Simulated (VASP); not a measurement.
# CeCr3: single point with r2SCAN

CeCr3:

```
Cr Ce
1.0
     0.00000    3.51613    3.51613
     3.51613    0.00000    3.51613
     3.51613    3.51613    0.00000
Cr Ce
3 1
Direct
  0.25000 0.25000 0.25000
  0.75000 0.75000 0.75000
  0.50000 0.50000 0.50000
  0.00000 0.00000 0.00000
```

| Item | Value |
| --- | --- |
| Program | VASP 6.6.1 |
| Task | single point |
| Functional | r2SCAN |
| Potentials or basis | VASP PAW PBE potentials, release 64 (Cr_pv, Ce) |
| Cutoff | 800 eV |
| k mesh | 5 × 5 × 5 |
| Occupations | methfessel-paxton, width 0.2539 eV |
| Spin | no spin polarisation |

```json
{
 "Pressure": "-28.6 GPa",
 "Band gap on the k mesh": "zero (bands 24 and 25 overlap by 0.38 eV)"
}
```

Levels at points of the mesh, in eV from the Fermi level:
| k point | band 21 | band 22 | band 23 | band 24 | band 25 | band 26 | band 27 | band 28 |
| --- | --- | --- | --- | --- | --- | --- | --- | --- |
| (0.00, 0.00, 0.00) | -0.64 | -0.64 | -0.03 | -0.03 | -0.03 | 0.49 | 0.63 | 0.63 |

Run time: 7.9 min on 1 thread of Intel(R) Xeon(R) Processor (Emerald Rapids), on a shared host, peak memory 0.4 GiB.

Caveat: the cell stands under tension; the PAW data sets were made with another functional, which shifts forces and pressure a little; spin-orbit coupling is left out, which moves the levels of the heavy elements; the run has no spin polarisation; semilocal functionals describe open f shells poorly, which spoils levels, moments and volumes. Spin polarisation is off, so any magnetic state and its effect on volume and gap are missing.
